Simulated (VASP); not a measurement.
# Al in VASP: notebook

Runs on Al. Level: PBEsol. Tasks: single point.

Everything below comes from runs of VASP 6.6.1. Logs are shortened: lines on timing, memory, paths and dates and some standing lists are left out, and cuts for length are marked.

**1. The cell of the first run**

The cell holds a slab with vacuum, 5 atoms: a = 2.840 Å, b = 2.840 Å, c = 25.274 Å, α = 90.00°, β = 90.00°, γ = 120.00°.

**2. Single point, PBEsol**

INCAR reads:

```
PREC     = Accurate       # precision mode
ENCUT    = 520            # plane-wave cutoff, eV
EDIFF    = 1E-6           # SCF threshold, eV
ISMEAR   = -1             # smearing method
SIGMA    = 0.1            # smearing width, eV
LREAL    = F              # projectors in reciprocal space
LASPH    = T              # aspherical terms in the spheres
NELM     = 60             # most SCF steps
ALGO     = Normal         # electronic algorithm
ISIF     = 2              # what is computed and relaxed
LWAVE    = F              # write WAVECAR
LCHARG   = F              # write CHGCAR
LDIPOL   = T            
IDIPOL   = 3            
DIPOL    = 0.5 0.5 0.500
GGA      = PS             # functional
NBANDS   = 16             # bands
EFIELD   = -0.2
```

KPOINTS reads:

```
regular mesh
0
Gamma
  15 15 1
```

POSCAR reads:

```
Al
1.0
    2.8395982910      0.0000000000      0.0000000000
   -1.4197991455      2.4591642566      0.0000000000
    0.0000000000      0.0000000000     25.2741000000
Al
5
Direct
    0.8333333333      0.1666666667      0.3142881639
    0.1666666667      0.8333333333      0.4074033804
    0.5000000000      0.5000000000      0.5000000114
    0.8333333333      0.1666666667      0.5925965672
    0.1666666667      0.8333333333      0.6857118771
```

Potentials or basis: VASP PAW PBE potentials, release 64 (Al).

Command:

```bash
$ cat potpaw_PBE.64/Al/POTCAR > POTCAR
$ mpirun -np 1 vasp_std > vasp.out
```

OUTCAR:

```text
PREC = Accurate
   ENCUT = 520
   EDIFF = 1E-6
   ISMEAR = -1
   LREAL = F
   LASPH = T
   NELM = 60
   ISIF = 2
   GGA = PS

 ion  position               nearest neighbor table
   1  0.833  0.167  0.314-   2 2.87   2 2.87   2 2.87
   2  0.167  0.833  0.407-   3 2.86   3 2.86   3 2.86   1 2.87   1 2.87   1 2.87
   3  0.500  0.500  0.500-   4 2.86   4 2.86   4 2.86   2 2.86   2 2.86   2 2.86
   4  0.833  0.167  0.593-   3 2.86   3 2.86   3 2.86   5 2.87   5 2.87   5 2.87
   5  0.167  0.833  0.686-   4 2.87   4 2.87   4 2.87

  LATTYP: Found a hexagonal cell.
 ALAT       =     2.8395982910
 C/A-ratio  =     8.9005899462

  Lattice vectors:

 A1 = (   2.8395982910,   0.0000000000,   0.0000000000)
 A2 = (  -1.4197991455,   2.4591642566,   0.0000000000)
 A3 = (   0.0000000000,   0.0000000000,  25.2741000000)

Analysis of symmetry for initial positions (statically):
=====================================================================
 Subroutine PRICEL returns:
 Original cell was already a primitive cell.

 Routine SETGRP: Setting up the symmetry group for a
 hexagonal supercell.

 Subroutine GETGRP returns: Found 12 space group operations
 (whereof  4 operations were pure point group operations)
 out of a pool of 24 trial point group operations.

The static configuration has the point symmetry C_2h.
 The point group associated with its full space group is D_3d.

Analysis of symmetry for dynamics (positions and initial velocities):
=====================================================================
 An external electric field (EFIELD) may reduce the allowed symmetry operations
 Subroutine PRICEL returns:
 Original cell was already a primitive cell.

 Routine SETGRP: Setting up the symmetry group for a
 hexagonal supercell.

 Subroutine GETGRP returns: Found  6 space group operations
 (whereof  2 operations were pure point group operations)
 out of a pool of 24 trial point group operations.

The dynamic configuration has the point symmetry C_1h.
 The point group associated with its full space group is C_3v.

 Subroutine INISYM returns: Found  6 space group operations
 (whereof  2 operations are pure point group operations),
 and found     1 'primitive' translations

----------------------------------------------------------------------------------------

                                     Primitive cell

  volume of cell :     176.4900

  direct lattice vectors                    reciprocal lattice vectors
     2.839598291  0.000000000  0.000000000     0.352162488  0.203321107  0.000000000
    -1.419799146  2.459164257  0.000000000     0.000000000  0.406642215  0.000000000
     0.000000000  0.000000000 25.274100000     0.000000000  0.000000000  0.039566196

  length of vectors
     2.839598291  2.839598291 25.274100000     0.406642215  0.406642215  0.039566196

  position of ions in fractional coordinates (direct lattice)
     0.833333333  0.166666667  0.314288164
     0.166666667  0.833333333  0.407403380
     0.500000000  0.500000000  0.500000011
     0.833333333  0.166666667  0.592596567
     0.166666667  0.833333333  0.685711877

  ion indices of the primitive-cell ions
   primitive index   ion index
                 1           1
                 2           2
                 3           3
                 4           4
                 5           5

----------------------------------------------------------------------------------------

 KPOINTS: regular mesh

Automatic generation of k-mesh.
 Grid dimensions read from file:
 generate k-points for:   15   15    1

 Generating k-lattice:

  Cartesian coordinates                     Fractional coordinates (reciprocal lattice)
     0.023477499  0.013554740  0.000000000     0.066666667  0.000000000  0.000000000
     0.000000000  0.027109481  0.000000000     0.000000000  0.066666667  0.000000000
     0.000000000  0.000000000  0.039566196     0.000000000  0.000000000  1.000000000

  Length of vectors
     0.027109481  0.027109481  0.039566196

  Shift w.r.t. Gamma in fractional coordinates (k-lattice)
     0.000000000  0.000000000  0.000000000

 Subroutine IBZKPT returns following result:
 ===========================================

 Found     27 irreducible k-points:

 Following reciprocal coordinates:
            Coordinates               Weight
  0.000000  0.000000  0.000000      1.000000
  0.066667 -0.000000  0.000000      6.000000
  0.133333  0.000000  0.000000      6.000000
  0.200000  0.000000  0.000000      6.000000
  0.266667  0.000000  0.000000      6.000000
  0.333333  0.000000  0.000000      6.000000
[... 16 lines left out ...]
  0.333333  0.200000  0.000000     12.000000
  0.400000  0.200000  0.000000      6.000000
 [... further k-points ...]
   k-points           NKPTS =     27   k-points in BZ     NKDIM =     27   number of bands    NBANDS=     16
   number of dos      NEDOS =    301   number of ions     NIONS =      5
   total plane-waves  NPLWV = 110592
   dimension x,y,z NGX =    24 NGY =   24 NGZ =  192
   dimension x,y,z NGXF=    48 NGYF=   48 NGZF=  384
   ions per type =               5
   NGX,Y,Z   is equivalent  to a cutoff of  14.05, 14.05, 12.63 a.u.
   NGXF,Y,Z  is equivalent  to a cutoff of  28.10, 28.10, 25.26 a.u.
 SYSTEM =  unknown system
   PREC   = accura    normal or accurate (medium, high low for compatibility)
   ISTART =      0    job   : 0-new  1-cont  2-samecut
   ICHARG =      2    charge: 1-file 2-atom 10-const
   ISPIN  =      1    spin polarized calculation?
   LNONCOLLINEAR =      F non collinear calculations
   LSORBIT =      F    spin-orbit coupling
   LASPH  =      T    aspherical Exc in radial PAW
   ENCUT  =  520.0 eV  38.22 Ry    6.18 a.u.   5.28  5.28 46.99*2*pi/ulx,y,z
   NELM   =     60;   NELMIN=  2; NELMDL= -5     # of ELM steps
   EDIFF  = 0.1E-05   stopping-criterion for ELM
   LREAL  =      F    real-space projection
   EDIFFG = 0.1E-04   stopping-criterion for IOM
   NSW    =      0    number of steps for IOM
   IBRION =     -1    ionic relax: 0-MD 1-quasi-New 2-CG
   NFREE  =      0    steps in history (QN), initial steepest desc. (CG)
   ISIF   =      2    stress and relaxation
   ISYM   =      2    0-nonsym 1-usesym 2-fastsym
   POTIM  = 0.5000    time-step for ionic-motion
   TEBEG  =    0.0;   TEEND  =   0.0 temperature during run
   PSTRESS=    0.0 pullay stress
   NELECT =      15.0000    total number of electrons
   NUPDOWN=      -1.0000    fix difference up-down
   EMIN   =  10.00;   EMAX   =-10.00  energy-range for DOS
   EFERMI =   0.00;   METHOD = LEGACY
   ISMEAR =    -1;   SIGMA  =   0.10  broadening in eV -4-tet -1-fermi 0-gaus
   EFERMI_NEDOS =   21; number of points for ismear=-14 and -15
   IALGO  =     38    algorithm
   IMIX   =      4    mixing-type and parameters
     AMIX     =   0.40;   BMIX     =  1.00
     AMIX_MAG =   1.60;   BMIX_MAG =  1.00
  volume/ion in A,a.u.               =      35.30       238.20
  Fermi-wavevector in a.u.,A,eV,Ry     =   0.719778  1.360183  7.048910  0.518080
  Thomas-Fermi vector in A             =   1.809061
   LORBIT       =      0    0 simple, 1 ext, 2 COOP (PROOUT), +10 PAW based schemes
   GGA     = PS    functional components
   LHFCALC =     F    Hartree Fock is set to
   AEXX    =    0.0000 exact exchange contribution
   IVDW    =     0    specifies the selected vdW correction
   LEPSILON=     F    determine dielectric tensor
   LRPA    =     F    only Hartree local field effects (RPA)
 non-spin polarized calculation
  energy-cutoff  :      520.00
  volume of cell :      176.49
 maximum number of plane-waves:      4785
 NGX is ok and might be reduce to    24

 number of electron      15.0000000 magnetization

 dipolmoment           0.000000      0.000000     -0.099409 electrons x Angstroem

 Free energy of the ion-electron system (eV)
  ---------------------------------------------------
  ext. energy  EPLUGINS =         0.00000000
  ---------------------------------------------------
  free energy    TOTEN  =       -19.66456264 eV

  energy without entropy =      -19.59544508  energy(sigma->0) =      -19.63000386

 E-fermi :   1.5499     XC(G=0):  -5.4962

 val. band max:        1.4765056838   @ k =   0.3333   0.2667   0.0000
 cond. band min:       1.5520963009   @ k =   0.2000   0.0667   0.0000
 fundamental gap:      0.0755906171
 Fermi energy:         1.5498665306

 k-point     1 :       0.0000    0.0000    0.0000
  band No.  band energies     occupation
      1      -9.4023      2.00000
      2      -8.6969      2.00000
      3      -7.5890      2.00000
      4      -6.0895      2.00000
      5      -4.1896      2.00000
      6      -2.1323      2.00000
[... 8 lines left out ...]
     15       9.9196      0.00000
     16      12.6547      0.00000

 k-point     2 :       0.0667   -0.0000    0.0000
  band No.  band energies     occupation
      1      -9.2938      2.00000
      2      -8.5887      2.00000
      3      -7.4815      2.00000
      4      -5.9827      2.00000
      5      -4.0829      2.00000
      6      -2.0305      2.00000
[... 8 lines left out ...]
     15       9.9939      0.00000
     16      10.6300      0.00000

 k-point     3 :       0.1333    0.0000    0.0000
  band No.  band energies     occupation
      1      -8.9685      2.00000
      2      -8.2648      2.00000
      3      -7.1595      2.00000
      4      -5.6631      2.00000
      5      -3.7638      2.00000
      6      -1.7252      2.00000
[... 8 lines left out ...]
     15       8.7747      0.00000
     16       9.6071      0.00000
[... 362 lines left out ...]
 k-point    23 :       0.3333    0.2000    0.0000
  band No.  band energies     occupation
      1      -4.1815      2.00000
      2      -3.5006      2.00000
      3      -2.4398      2.00000
      4      -1.1692      2.00000
      5      -0.9782      2.00000
      6      -0.4448      2.00000
[... 8 lines left out ...]
     15       5.3098      0.00000
     16       5.4446      0.00000

 k-point    24 :       0.4000    0.2000    0.0000
  band No.  band energies     occupation
      1      -2.7496      2.00000
      2      -2.7161      2.00000
      3      -2.1004      2.00000
      4      -2.0216      2.00000
      5      -1.1720      2.00000
      6      -0.8953      2.00000
[... 8 lines left out ...]
     15       4.4626      0.00000
     16       5.2077      0.00000

 [... further k-points ...]

------------------------ aborting loop because EDIFF is reached ----------------------------------------

 vacuum level on the upper side and lower side of the slab       (xc-potential included)         1.193        -1.301

  FORCE on cell =-STRESS in cart. coord.  units (eV):
  Direction    XX          YY          ZZ          XY          YZ          ZX
  --------------------------------------------------------------------------------------
  -------------------------------------------------------------------------------------
  Total       -1.6332183     -1.6332183      0.0235574      0.0000000      0.0000000     -0.0000000
  in kB      -14.8263643    -14.8263643      0.2138543      0.0000000      0.0000000     -0.0000000
  external PRESSURE =      -9.8129581 kB  Pullay stress =       0.0000000 kB

 VOLUME and BASIS-vectors are now :
 -----------------------------------------------------------------------------
  energy-cutoff  :      520.00
  volume of cell :      176.49
      direct lattice vectors                 reciprocal lattice vectors
     2.839598291  0.000000000  0.000000000     0.352162488  0.203321107  0.000000000
    -1.419799146  2.459164257  0.000000000     0.000000000  0.406642215  0.000000000
     0.000000000  0.000000000 25.274100000     0.000000000  0.000000000  0.039566196

 POSITION                                       TOTAL-FORCE (eV/Angst)
 -----------------------------------------------------------------------------------
      2.12970      0.40986      7.94335         0.000000     -0.000000     -0.003039
     -0.70990      2.04930     10.29675         0.000000     -0.000000     -0.002106
      0.70990      1.22958     12.63705         0.000000      0.000000      0.001727
      2.12970      0.40986     14.97734        -0.000000      0.000000     -0.002200
     -0.70990      2.04930     17.33075         0.000000     -0.000000      0.005618
 -----------------------------------------------------------------------------------
    total drift:                               -0.000000      0.000000     -0.000060

  FREE ENERGIE OF THE ION-ELECTRON SYSTEM (eV)
  ---------------------------------------------------
  free  energy   TOTEN  =       -19.6645626395 eV

  energy  without entropy=      -19.5954450817  energy(sigma->0) =      -19.63000386

 vacuum level on the upper side and lower side of the slab         6.875         4.492
```

Wall time 2.9 min (1 thread of AMD EPYC 7R43 (Zen 3), shared host); peak memory 0.27 GiB.

What came out:

```
Free energy            : -19.6646 eV
Largest force          : 0.006 eV/Å
Band gap on the k mesh : zero (an odd number of electrons rules out a gap without spin polarisation)
```

Forces on the atoms (eV/Å):
```
Al   0.000  0.000 -0.003
Al   0.000  0.000 -0.002
Al   0.000  0.000  0.002
Al   0.000  0.000 -0.002
Al   0.000  0.000  0.006
```

Caveat: the PAW data sets were made with another functional, which shifts forces and pressure a little.

(Part 1 of 2 ends here.)

The gap in the log of VASP goes by the Fermi energy; the results here count the filled bands.